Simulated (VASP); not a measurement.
## La: relaxation of cell and atoms with PBEsol

The system is La.

```
La
1.0
     2.10500    2.10500    2.10500
    -2.10500    2.10500    2.10500
    -2.10500   -2.10500    2.10500
La
1
Direct
  0.00000 0.00000 0.00000
```

This isn't the form of La at room conditions, which is double hcp.

- Program: VASP 6.6.1
- Task: relaxation of cell and atoms
- Functional: PBEsol
- Potentials or basis: VASP PAW PBE potentials, release 64 (La)
- Cutoff: 500 eV
- k mesh: 8 × 8 × 8
- Occupations: methfessel-paxton, width 0.1 eV
- Spin: no spin polarisation
- Target pressure: 20 GPa
- Dipole correction: no
- Further INCAR settings: ALGO = Normal; EDIFF = 1e-07; IBRION = 2; EDIFFG = -0.01; NSW = 50; ISIF = 3

| Item | Value |
| --- | --- |
| Relaxed volume | 23.36 Å³/atom |
| Relaxed cell | a = 3.119 Å, b = 3.119 Å, c = 3.119 Å, α = 70.53°, β = 109.47°, γ = 70.53° |
| Space group after relaxing (to 0.1 Å) | Im-3m (No. 229) |
| Energy change on relaxing (the run minimises the enthalpy) | +539.2 meV/atom |
| Ionic steps | 5 |
| Pressure after relaxing | 20.0 GPa |
| Band gap on the k mesh | zero (an odd number of electrons rules out a gap without spin polarisation) |

Step by step:
```csv
step,energy change (eV),largest force (eV/Å),pressure (GPa),volume (Å³)
1,0.0000,0.0000,-2.06,37.31
2,2.8286,0.0000,110.56,15.88
3,0.4475,0.0000,17.21,24.15
4,0.4944,0.0000,18.65,23.73
5,0.5392,0.0000,20.02,23.36
```

Final structure:
```
La
1.0
     1.80073    1.80073    1.80073
    -1.80073    1.80073    1.80073
    -1.80073   -1.80073    1.80073
La
1
Direct
  0.00000 0.00000 0.00000
```

Levels at points of the mesh, in eV from the Fermi level:
```
           k point  band 3  band 4  band 5  band 6  band 7  band 8
(0.00, 0.00, 0.00)  -13.73  -13.73   -1.71    1.97    1.97    1.97
(0.50, 0.00, 0.00)  -15.14  -13.89   -2.47   -0.78    2.09    2.58
(0.50, 0.50, 0.50)  -16.72  -16.72   -3.57   -3.57    2.47    3.09
```

It took 110 s on 1 thread of Intel(R) Xeon(R) Processor (Emerald Rapids) (shared host), peak memory 0.19 GiB.

Caveat: the cell is relaxed towards a set pressure, so the run minimises the enthalpy, not the energy; the volume moved by over 15 % at a fixed basis, so the end points are rough; the PAW data sets were made with another functional, which shifts forces and pressure a little; spin-orbit coupling is left out, which moves the levels of the heavy elements.
